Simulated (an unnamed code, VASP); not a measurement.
**One calculation of SiNi, two programs**

File INCAR:

```
SYSTEM = SiNi
  PREC = Accurate
  ENCUT = 600
  EDIFF = 1E-6
  ISMEAR = 0
  SIGMA = 0.15
  LREAL = .FALSE.
  LASPH = .TRUE.
  NELM = 120
  ALGO = Normal
  ISIF = 2
  LWAVE = .FALSE.
  LCHARG = .FALSE.
  GGA = PS
  NBANDS = 70
  GGA_COMPAT = .FALSE.
  KPAR = 4
```

The input KPOINTS:

```
Automatic mesh
0
G
  9 9 5
  0 0 0
```

File POSCAR:

```
SiNi
1.0
    0.0000000000     -4.4679769961      0.0000000000
    0.0000000000      0.0000000000     -4.4679769961
    8.9359539923     -1.4891767328      1.4891767328
Si Ni
8 8
Direct
    0.0957971576      0.2112737850      0.1732322644
   -0.0708528424      0.3779237850      0.6732322644
    0.8208778424      0.6791221576      0.0767677356
    0.6542278424      0.8457721576      0.5767677356
    0.0387512150      1.1541778424      0.9232322644
    0.2054012150      0.9875278424      0.4232322644
    0.3779737850      0.6220262150      0.8267677356
    0.5446237850      0.4553762150      0.3267677356
    0.5762052464      1.1258137762      0.8244952443
    0.7428552464      0.9591637762      0.3244952443
   -0.1594802464      0.6594802464      0.9255047557
    0.0071697536      0.4928302464      0.4255047557
    0.6241612238      0.1738197536      0.0744952443
    0.4575112238      0.3404697536      0.5744952443
    0.2925137762      0.7074862238      0.1755047557
    0.1258637762      0.8741362238      0.6755047557
```

Input for the unnamed code:

```yaml
crystal:
  lattice:
    - [0.0, -4.4679769961, 0.0]
    - [0.0, 0.0, -4.4679769961]
    - [8.9359539923, -1.4891767328, 1.4891767328]
  atoms:
    - { symbol: Si, position: [0.0957971576, 0.211273785, 0.1732322644] }
    - { symbol: Si, position: [-0.0708528424, 0.377923785, 0.6732322644] }
    - { symbol: Si, position: [0.8208778424, 0.6791221576, 0.0767677356] }
    - { symbol: Si, position: [0.6542278424, 0.8457721576, 0.5767677356] }
    - { symbol: Si, position: [0.038751215, 1.1541778424, 0.9232322644] }
    - { symbol: Si, position: [0.205401215, 0.9875278424, 0.4232322644] }
    - { symbol: Si, position: [0.377973785, 0.622026215, 0.8267677356] }
    - { symbol: Si, position: [0.544623785, 0.455376215, 0.3267677356] }
    - { symbol: Ni, position: [0.5762052464, 1.1258137762, 0.8244952443] }
    - { symbol: Ni, position: [0.7428552464, 0.9591637762, 0.3244952443] }
    - { symbol: Ni, position: [-0.1594802464, 0.6594802464, 0.9255047557] }
    - { symbol: Ni, position: [0.0071697536, 0.4928302464, 0.4255047557] }
    - { symbol: Ni, position: [0.6241612238, 0.1738197536, 0.0744952443] }
    - { symbol: Ni, position: [0.4575112238, 0.3404697536, 0.5744952443] }
    - { symbol: Ni, position: [0.2925137762, 0.7074862238, 0.1755047557] }
    - { symbol: Ni, position: [0.1258637762, 0.8741362238, 0.6755047557] }
basis:
  ecutwfc: 420
kpoints:
  mp_grid: { grid: [9, 9, 5] }
hamiltonian:
  xc: pbesol
scf:
  occupations: { method: gaussian, width: 0.15 }
output:
  forces: true
  stress: true
  eigenvalues: true
```

Alike in both runs: task single point; functional PBEsol; k mesh 9 × 9 × 5; occupations gaussian, width 0.15 eV; no spin polarisation.

|  | VASP | unnamed code |
| --- | --- | --- |
| version | VASP 6.6.1 | unnamed code |
| potentials or method | VASP PAW PBE potentials, release 64 (Si, Ni) | scalar-relativistic, plane waves, PAW |
| plane-wave cutoff (eV) | 600 | 420 |
| valence electrons in the cell | 112 | 176 |

The unnamed code gave:

| Item | Value |
| --- | --- |
| gap on the k mesh at the Fermi level (eV) | none |
| pressure (GPa) | 23.9 |
| traceless stress, the component that is largest in VASP (GPa) | 47.73 |
| rms of the force components (eV/Å) | 10.327 |

Question: Which values does VASP return?

Answer: gap on the k mesh at the Fermi level (eV): none; pressure (GPa): 21.7; traceless stress, the component that is largest in VASP (GPa): 42.94; rms of the force components (eV/Å): 9.096.

VASP's potentials were made for PBE, not for PBEsol. Atom by atom the forces differ by 1.235 eV/Å (rms over components). A gap of «none» marks a metal or a gap that the smearing closes. VASP's potentials hold 112 valence electrons a cell and the unnamed code's 176, so a difference there can come from the potentials and not from the codes.

Cost of the runs:

|  | unnamed code | VASP |
| --- | --- | --- |
| wall time | 90 s | not given |
| run on | 2 threads | 4 cores (one MPI rank each) |
| processor | AMD EPYC 9R45 (Zen 5) | virtual AMD Turin |
| launch command | `dft run input.yaml --threads 2 --pin off --max-ram 5120MiB --backend cpu --events-out ev --progress --plain --runs-dir out` | `mpirun -np 4 vasp_std > vasp.out` |

Each run was timed once on a shared host, so it is rough. A run may also have computed things that aren't shown. The unnamed code was a development build. These times show the scale of the cost.
